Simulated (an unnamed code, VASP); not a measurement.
Ni: VASP beside the unnamed code

INCAR

```
PREC = Accurate
ENCUT = 520
EDIFF = 1E-6
ISMEAR = -1
SIGMA = 0.05
LREAL = F
LASPH = T
NELM = 150
ALGO = Normal
ISIF = 2
LWAVE = F
LCHARG = F
ISPIN = 2
MAGMOM = 0.7 0.7
LORBIT = 11
LMAXMIX = 4
GGA = RE
NBANDS = 21
```

Contents of KPOINTS:

```
Automatic mesh
0
Gamma
  16 16 9
```

The input POSCAR:

```
Ni
1.0
    2.4378739642      0.0000000000      0.0000000000
   -1.2189369821      2.1112607842      0.0000000000
    0.0000000000      0.0000000000      3.9924780509
Ni
2
Direct
    0.3333333333      0.6666666667      0.2500000000
    0.6666666667      0.3333333333      0.7500000000
```

Input for the unnamed code:

```yaml
crystal:
  lattice:
    - [2.4378739642, 0.0, 0.0]
    - [-1.2189369821, 2.1112607842, 0.0]
    - [0.0, 0.0, 3.9924780509]
  atoms:
    - { symbol: Ni, position: [0.3333333333, 0.6666666667, 0.25], spin: 0.7 }
    - { symbol: Ni, position: [0.6666666667, 0.3333333333, 0.75], spin: 0.7 }
hamiltonian:
  xc: revpbe
  pseudopotentials:
    kind: paw
    paw:
      Ni: "pseudopotentials/Ni.paw"
basis:
  ecutwfc: 420
  fft_grid_basis: typed
kpoints:
  mp_grid: { grid: [16, 16, 9], shift: [0, 0, 0] }
magnetization:
  spin_polarized: true
scf:
  occupations: { method: fermi_dirac, width: 0.05 }
  lower_state_search: "off"
output:
  stress: true
```

Alike in both runs: task single point; functional revPBE; k mesh 16 × 16 × 9; occupations fermi-dirac, width 0.05 eV; collinear spin.

|  | VASP | unnamed code |
| --- | --- | --- |
| version | VASP 6.6.1 | unnamed code |
| potentials or method | VASP PAW PBE potentials, release 64 (Ni) | plane waves (420 eV) with PAW, scalar-relativistic |
| plane-wave cutoff (eV) | 520 | 420 |
| valence electrons in the cell | 20 | 36 |

VASP gave:

| Quantity | Value |
| --- | --- |
| pressure (GPa) | 18.1 |
| traceless stress, the component that is largest in VASP (GPa) | 0.78 |
| net moment per atom (μB) | 0.59 |
| size of the moment on the site where the two differ most (μB) | 0.60 |

What did the unnamed code give for the same quantities?

Pressure (GPa): 18.3; traceless stress, the component that is largest in VASP (GPa): 0.75; net moment per atom (μB): 0.61; size of the moment on the site where the two differ most (μB): 0.65.

VASP's potentials were made for PBE, not for revPBE. Site moments also hang on the region over which each program counts them. VASP's potentials hold 20 valence electrons a cell and the unnamed code's 36, so a difference there can come from the potentials and not from the codes.
